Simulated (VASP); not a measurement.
Input of a VASP 6.6.1 run:

File INCAR:

```
  PREC = Accurate
  ENCUT = 400
  EDIFF = 1E-6
  ISMEAR = 0
  SIGMA = 0.1
  LREAL = F
  LASPH = T
  NELM = 200
  ALGO = Normal
  ISIF = 2
  LWAVE = F
  LCHARG = T
  LDIPOL = T
  IDIPOL = 3
  DIPOL = 0.5 0.5 0.522
  GGA = PE
  IVDW = 12
  LELF = T
  LVHAR = T
  LVACPOTAV = T
  NBANDS = 16
  GGA_COMPAT = F
  LMAXMIX = 6
  NELMDL = -8
```

Contents of KPOINTS:

```
Automatic mesh
0
Gamma
  12 12 1
```

Contents of POSCAR:

```
LaSi2
1.0
    4.1282805497      0.0000000000      0.0000000000
   -2.0641402749      3.5751958300      0.0000000000
    0.0000000000      0.0000000000     30.0000000000
La Si
1 2
Direct
    0.0000000000      0.0000000000      0.5676479490
    0.3333333333      0.6666666667      0.4994116269
    0.6666666667      0.3333333333      0.4996070906
```

Potentials or basis: VASP PAW PBE potentials, release 64 (La, Si).

Launch:

```sh
$ cat potpaw_PBE.64/La/POTCAR potpaw_PBE.64/Si/POTCAR > POTCAR
$ mpirun -np 1 vasp_std > vasp.out
```

(1) What does it give for the band gap on the k mesh?

(2) What does it give for the largest force?

(3) Estimate the dispersion energy per atom.

Results:

(1) zero (an odd number of electrons rules out a gap without spin polarisation).

(2) 0.006 eV/Å.

(3) -0.204 eV.

Caveat: the cell differs from its parent crystal (biaxial strain +0.070, then relaxed in part); spin-orbit coupling is left out, which moves the levels of the heavy elements; an odd number of electrons without spin polarisation forces a metal; a magnetic or distorted state may lie lower.

Time and hardware: the PBE+D3(BJ) single point behind this (3 atoms in its input) took 4.9 min (wall time) on one MPI rank of AMD EPYC (Zen 3). The host was shared, so the time is rough.
